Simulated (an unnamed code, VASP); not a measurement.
# Li2S: VASP beside the unnamed code

The input INCAR:

```
ALGO     = Normal         # electronic algorithm
EDIFF    = 1E-6           # SCF threshold, eV
ENCUT    = 750            # plane-wave cutoff, eV
GGA      = PS             # functional
GGA_COMPAT= False        
ISIF     = 2              # what is computed and relaxed
ISMEAR   = -1             # smearing method
LASPH    = True           # aspherical terms in the spheres
LCHARG   = False          # write CHGCAR
LREAL    = False          # projectors in reciprocal space
LWAVE    = False          # write WAVECAR
NBANDS   = 13             # bands
NELM     = 120            # most SCF steps
PREC     = Accurate       # precision mode
SIGMA    = 0.05           # smearing width, eV
```

KPOINTS

```
k-points
0
Gamma
  8 8 8
```

The input POSCAR:

```
Li2S
1.0
    0.0000000000      2.8445000000      2.8445000000
    2.8445000000      0.0000000000      2.8445000000
    2.8445000000      2.8445000000      0.0000000000
S Li
1 2
Direct
    0.0000000000      0.0000000000      0.0000000000
    0.7500000000      0.7500000000      0.7500000000
    0.2500000000      0.2500000000      0.2500000000
```

The input input.yaml:

```yaml
crystal:
  lattice:
    - [0.0, 2.8445, 2.8445]
    - [2.8445, 0.0, 2.8445]
    - [2.8445, 2.8445, 0.0]
  atoms:
    - { symbol: S, position: [0.0, 0.0, 0.0] }
    - { symbol: Li, position: [0.75, 0.75, 0.75] }
    - { symbol: Li, position: [0.25, 0.25, 0.25] }
kpoints:
  mp_grid: { grid: [8, 8, 8] }
scf:
  occupations: { method: fermi_dirac, width: 0.05 }
hamiltonian:
  xc: pbesol
  pseudopotentials: { kind: all_electron, lapw: { basis_error: 0.001 } }
output:
  forces: true
  stress: true
  eigenvalues: true
  populations: true
```

Alike in both runs: task single point; functional PBEsol; k mesh 8 × 8 × 8; occupations fermi-dirac, width 0.05 eV; no spin polarisation.

|  | VASP | unnamed code |
| --- | --- | --- |
| version | VASP 6.6.1 | unnamed code |
| potentials or method | VASP PAW PBE potentials, release 64 (S, Li_sv), cutoff 750 eV | all-electron LAPW, scalar-relativistic |

```tsv
	VASP	unnamed code	unnamed code less VASP
gap on the k mesh at the Fermi level (eV)	3.22	3.22	+0.001
least direct gap on the mesh (eV)	4.12	4.12	-0.003
pressure (GPa)	-0.8	-0.8	+0.04
```

VASP's potentials were made for PBE, not for PBEsol. The unnamed code ran all-electron here, and VASP with PAW potentials.

How long it took:

- unnamed code: 2.9 s of wall time on 2 threads of an Arm Neoverse N1, started by `dft run input.yaml --threads 2 --pin off --max-ram 8192MiB --backend cpu --events-out ev --progress --plain --runs-dir out`.

Each run was timed once on a host shared with other jobs, which can slow it. A run may also have computed things that aren't shown. The unnamed code was a development build. These times show the scale of the cost.
